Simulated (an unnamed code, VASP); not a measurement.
# One calculation of HgTe, two programs

```
Hg Te
1.0
     2.96643   -3.47839    0.00000
     2.96643    3.47839    0.00000
     0.00000    0.00000    5.87818
Hg Te
2 2
Direct
  0.33194 0.66806 0.75000
  0.66806 0.33194 0.25000
  0.77163 0.24029 0.75000
  0.23012 0.78180 0.25000
```

Change from the starting cell: all Te atoms moved +0.050 Å, as atom 3 along Cartesian [1 1 0].

Alike in both runs: task single point; functional PBE; k mesh 10 × 10 × 8; occupations gaussian, width 0.15 eV; no spin polarisation.

|  | VASP | unnamed code |
| --- | --- | --- |
| version | VASP 6.6.1 | unnamed code |
| potentials or method | VASP PAW PBE potentials, release 64 (Hg, Te), cutoff 520 eV | scalar-relativistic, plane waves, PAW |
| valence electrons in the cell | 36 | 72 |

The unnamed code gave:

```
gap on the k mesh at the Fermi level (eV)                     : none
pressure (GPa)                                                : 0.0
traceless stress, the component that is largest in VASP (GPa) : 0.06
rms of the force components (eV/Å)                            : 0.055
```

**Question.** Estimate VASP's values.

**Answer.** gap on the k mesh at the Fermi level (eV): none; pressure (GPa): 0.1; traceless stress, the component that is largest in VASP (GPa): 0.07; rms of the force components (eV/Å): 0.056.

Atom by atom the forces differ by 0.004 eV/Å (rms over components). A gap of «none» marks a metal or a gap that the smearing closes. VASP's potentials hold 36 valence electrons a cell and the unnamed code's 72, so a difference there can come from the potentials and not from the codes.

Spin-orbit coupling is off throughout.

How long it took:

- unnamed code: 35 s of wall time on 1 thread of an AMD EPYC 9R45 (Zen 5), started by `dft run input.yaml --threads 1 --pin off --max-ram 2560MiB --backend cpu --events-out ev --progress --plain --runs-dir out`.

Each time is that of a single run on a host shared with other jobs, which can slow it. A time includes anything else that the run computed. The unnamed code was a development build. These times show the scale of the cost.
